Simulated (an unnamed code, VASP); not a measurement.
# One calculation of W3Br, two programs

```xyz
4
Lattice="4.6509 0.0000 0.0000 -2.3255 4.0278 0.0000 0.0000 0.0000 4.9143" Properties=species:S:1:pos:R:3 pbc="T T T"
W     1.5708    0.0000    0.0000
W    -0.7854    1.3604    0.0000
W     1.5401    2.6675    0.0000
Br    0.0000    0.0000    2.4572
```

Alike in both runs: functional PBE; k mesh 6 × 6 × 3; occupations gaussian, width 0.2 eV; no spin polarisation.

The unnamed code relaxed the structure, and its values are those at the end. VASP's run is a single point on that final structure, the one shown.

|  | VASP | unnamed code |
| --- | --- | --- |
| version | VASP 6.6.1 | unnamed code |
| potentials or method | VASP PAW PBE potentials, release 64 (W_sv, Br) | scalar-relativistic, plane waves, PAW |
| plane-wave cutoff (eV) | 520 | 420 |
| valence electrons in the cell | 49 | 49 |

|  | VASP | unnamed code | unnamed code less VASP |
| --- | --- | --- | --- |
| gap on the k mesh at the Fermi level (eV) | none | none | - |
| pressure (GPa) | 0.4 | 0.0 | -0.30 |
| rms of the force components (eV/Å) | 0.008 | 0.009 | +0.0010 |

A gap of «none» marks a metal or a gap that the smearing closes.

The k mesh is coarse, so the values compare programs but aren't converged. Neither program's run includes spin-orbit coupling.

Cost of the runs:

- unnamed code: 122 s of wall time on 1 thread of an Intel Xeon at 2.5 GHz (Skylake/Cascade Lake), started by `dft run input.yaml --threads 1 --pin off --max-ram 2560MiB --backend cpu --events-out ev --progress --plain --runs-dir out`.

Each time is that of a single run on a host shared with other jobs, which can slow it. The unnamed code's time covers its whole relaxation, of 16 steps. The unnamed code was a development build.
